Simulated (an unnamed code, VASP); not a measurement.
**MgAlC6N6: VASP beside the unnamed code**

The input INCAR:

```
SYSTEM = MgAlC6N6
ALGO     = Normal         ! electronic algorithm
EDIFF    = 1E-6           ! SCF threshold, eV
EDIFFG   = -0.04          ! ionic threshold
ENCUT    = 600            ! plane-wave cutoff, eV
GGA      = PE             ! functional
IBRION   = 2              ! ionic algorithm
ISIF     = 3              ! what is computed and relaxed
ISMEAR   = 0              ! smearing method
LASPH    = .True.         ! aspherical terms in the spheres
LCHARG   = .False.        ! write CHGCAR
LREAL    = .False.        ! projectors in reciprocal space
LWAVE    = .False.        ! write WAVECAR
NELM     = 80             ! most SCF steps
NSW      = 90             ! ionic steps
PREC     = Accurate       ! precision mode
SIGMA    = 0.1            ! smearing width, eV
```

The input KPOINTS:

```
k-points
0
Gamma
  4 4 4
  0 0 0
```

Contents of POSCAR:

```
MgAlC6N6
1.0
    0.0000000000      5.1200000000      5.1200000000
    5.1200000000      0.0000000000      5.1200000000
    5.1200000000      5.1200000000      0.0000000000
Mg Al C N
1 1 6 6
Direct
    0.5000000000      0.5000000000      0.5000000000
    0.0000000000      0.0000000000      0.0000000000
    0.8168945300      0.1831054700      0.1831054700
    0.1831054700      0.8168945300      0.1831054700
    0.1831054700      0.1831054700      0.8168945300
    0.1831054700      0.8168945300      0.8168945300
    0.8168945300      0.1831054700      0.8168945300
    0.8168945300      0.8168945300      0.1831054700
    0.7026367200      0.2973632800      0.2973632800
    0.2973632800      0.7026367200      0.2973632800
    0.2973632800      0.2973632800      0.7026367200
    0.2973632800      0.7026367200      0.7026367200
    0.7026367200      0.2973632800      0.7026367200
    0.7026367200      0.7026367200      0.2973632800
```

Input for the unnamed code:

```yaml
crystal:
  lattice:
    - [0.0, 5.12, 5.12]
    - [5.12, 0.0, 5.12]
    - [5.12, 5.12, 0.0]
  atoms:
    - { symbol: Mg, position: [0.5, 0.5, 0.5] }
    - { symbol: Al, position: [0.0, 0.0, 0.0] }
    - { symbol: C, position: [0.81689453, 0.18310547, 0.18310547] }
    - { symbol: C, position: [0.18310547, 0.81689453, 0.18310547] }
    - { symbol: C, position: [0.18310547, 0.18310547, 0.81689453] }
    - { symbol: C, position: [0.18310547, 0.81689453, 0.81689453] }
    - { symbol: C, position: [0.81689453, 0.18310547, 0.81689453] }
    - { symbol: C, position: [0.81689453, 0.81689453, 0.18310547] }
    - { symbol: "N", position: [0.70263672, 0.29736328, 0.29736328] }
    - { symbol: "N", position: [0.29736328, 0.70263672, 0.29736328] }
    - { symbol: "N", position: [0.29736328, 0.29736328, 0.70263672] }
    - { symbol: "N", position: [0.29736328, 0.70263672, 0.70263672] }
    - { symbol: "N", position: [0.70263672, 0.29736328, 0.70263672] }
    - { symbol: "N", position: [0.70263672, 0.70263672, 0.29736328] }
basis:
  ecutwfc: 420
kpoints:
  mp_grid: { grid: [4, 4, 4] }
hamiltonian:
  xc: pbe
scf:
  occupations: { method: gaussian, width: 0.1 }
  lower_state_search: "off"
output:
  forces: true
  stress: true
  eigenvalues: true
relax:
  adjacent_minimum: "off"
  f_tol: 0.04
  max_steps: 70
  cell: { stress_tol: 0.4 }
```

Alike in both runs: task relaxation of cell and atoms; functional PBE; k mesh 4 × 4 × 4; occupations gaussian, width 0.1 eV; no spin polarisation.

|  | VASP | unnamed code |
| --- | --- | --- |
| version | VASP 6.6.1 | unnamed code |
| potentials or method | VASP PAW PBE potentials, release 64 (Mg, Al, C, N), cutoff 600 eV | scalar-relativistic, plane waves, PAW |
| valence electrons in the cell | 59 | 67 |

The unnamed code gave:

* gap on the k mesh at the Fermi level, each at its own relaxed structure (eV): none
* relaxed volume (Å³/atom): 22.61
* relaxed cell length with the largest relative difference (Å): 7.649

**Question.** Which values does VASP return?

**Answer.** gap on the k mesh at the Fermi level, each at its own relaxed structure (eV): none; relaxed volume (Å³/atom): 22.71; relaxed cell length with the largest relative difference (Å): 7.661.

A gap of «none» marks a metal or a gap that the smearing closes. VASP's potentials hold 59 valence electrons a cell and the unnamed code's 67, so a difference there can come from the potentials and not from the codes.

Noted on VASP's run: the standard files for N, O and F lose accuracy on very short bonds; the volume moved by over 15 %.

Cost of the runs:

|  | VASP | unnamed code |
| --- | --- | --- |
| wall time | not given | 41 s |
| run on | 1 core | 1 thread |
| processor | Intel Xeon Platinum 8259CL (Skylake/Cascade Lake) | Intel Xeon Platinum 8488C (Sapphire Rapids) |
| launch command | `mpirun -np 1 vasp_std > vasp.out` | `dft run input.yaml --threads 1 --pin off --max-ram 2560MiB --backend cpu --events-out ev --progress --plain --runs-dir out` |

Each time is that of a single run on a shared host, so it is rough. The unnamed code's time covers its whole relaxation, of 8 steps. The unnamed code was a development build.
